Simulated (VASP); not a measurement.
CaNi2P2O2: single point with r2SCAN

CaNi2P2O2:

```xyz
7
Lattice="2.5457 4.4093 0.0000 -2.5457 4.4093 0.0000 0.0000 0.0000 7.5388" Properties=species:S:1:pos:R:3 pbc="T T T"
Ni    0.0003    5.8789    5.2772
Ni   -0.0003    2.9397    2.2617
O     0.0003    5.8789    3.3925
O    -0.0003    2.9397    4.1464
Ca    0.0000    0.0000    0.0000
P     0.0003    5.8789    1.8847
P    -0.0003    2.9397    5.6541
```

- Program: VASP 6.6.1
- Task: single point
- Functional: r2SCAN
- Potentials or basis: VASP PAW PBE potentials, release 64 (Ni, O, Ca_sv, P)
- Cutoff: 520 eV
- k mesh: 6 × 6 × 4
- Occupations: methfessel-paxton, width 0.0146 eV
- Spin: no spin polarisation

| Item | Value |
| --- | --- |
| Pressure | -9.3 GPa |
| Largest force | 2.067 eV/Å |
| Band gap on the k mesh | zero (bands 26 and 27 overlap by 1.01 eV) |
| Valence electrons inside the program's atomic spheres | Ni 8.92; O 5.14; Ca 7.98; P 2.38 |

Forces in eV/Å, atoms in the order of the input:
```
Ni   0.001  0.000  0.082
Ni  -0.001  0.000 -0.082
O   -0.001  0.000  2.067
O    0.001  0.000 -2.067
Ca   0.000  0.000  0.000
P    0.001 -0.001 -1.085
P   -0.001  0.001  1.085
```

Stress tensor (GPa, compression positive):
```
-11.68   0.00   0.00
  0.00 -11.68   0.00
  0.00   0.00  -4.42
```

Levels at points of the mesh, in eV from the Fermi level:
```tsv
k point	band 22	band 23	band 24	band 25	band 26	band 27	band 28	band 29	band 30	band 31
(0.00, 0.00, 0.00)	-0.40	-0.40	-0.33	0.80	0.80	0.86	0.86	1.18	1.31	1.69
(0.50, 0.00, 0.00)	-0.46	-0.36	-0.20	-0.09	-0.06	-0.03	0.85	1.61	2.74	3.24
(0.00, 0.50, 0.00)	-0.46	-0.36	-0.20	-0.09	-0.06	-0.03	0.85	1.61	2.74	3.24
(0.00, 0.00, 0.50)	-0.51	-0.44	-0.44	0.29	0.29	0.83	0.98	1.28	1.28	2.65
(0.50, 0.00, 0.50)	-0.54	-0.42	-0.32	-0.18	-0.14	-0.10	0.82	1.25	2.79	3.46
(0.00, 0.50, 0.50)	-0.54	-0.42	-0.32	-0.18	-0.14	-0.10	0.82	1.25	2.79	3.46
```

Wall time 14 min on 1 thread of Intel(R) Xeon(R) Platinum 8488C (Sapphire Rapids) (shared host), peak memory 0.51 GiB.

Caveat: the cell stands under tension; the PAW data sets were made with another functional, which shifts forces and pressure a little; the run has no spin polarisation. With open d or f shells a metallic result of r2SCAN can be an artefact of self-interaction; +U or a hybrid may open a gap.
